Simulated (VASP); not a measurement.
# Mn: single point with PBE

Crystal: Mn.

```xyz
4
Lattice="2.4849 0.0000 0.0000 -1.2425 2.1520 0.0000 0.0000 0.0000 8.0182" Properties=species:S:1:pos:R:3 pbc="T T T"
Mn    1.2425    2.1520    0.0000
Mn    1.2425    2.1520    4.0091
Mn    0.0000    1.4347    2.0046
Mn    1.2425    0.7173    6.0137
```

This isn't the form of Mn at room conditions, which is a 58-atom cubic cell.

| Quantity | Value |
| --- | --- |
| Program | VASP 6.6.1 |
| Task | single point |
| Functional | PBE |
| Potentials or basis | VASP PAW PBE potentials, release 64 (Mn_pv) |
| Cutoff | 520 eV |
| k mesh | 16 × 16 × 5 |
| Occupations | fermi-dirac, width 0.1 eV |
| Spin | no spin polarisation |
| Dipole correction | no |
| Further INCAR settings | ALGO = Normal; EDIFF = 1e-06; NBANDS = 34 |

The pressure is -0.1 GPa and the band gap on the k mesh is zero (bands 26 and 27 overlap by 2.19 eV).

Stress tensor (GPa, compression positive):
```
-0.07  0.00  0.00
 0.00 -0.07  0.00
 0.00  0.00 -0.19
```

Levels at points of the mesh, in eV from the Fermi level:
| k point | band 24 | band 25 | band 26 | band 27 | band 28 | band 29 |
| --- | --- | --- | --- | --- | --- | --- |
| (0.00, 0.00, 0.00) | -0.77 | -0.77 | -0.70 | -0.70 | 0.24 | 0.24 |
| (0.50, 0.00, 0.00) | 0.11 | 0.12 | 1.33 | 1.75 | 1.75 | 1.84 |

Wall time 57 s on 1 thread of AMD EPYC 9R45 96-Core Processor (Zen 5), on a shared host, peak memory 0.18 GiB.

Caveat: the run has no spin polarisation. Spin polarisation is off, so any magnetic state and its effect on volume and gap are missing.
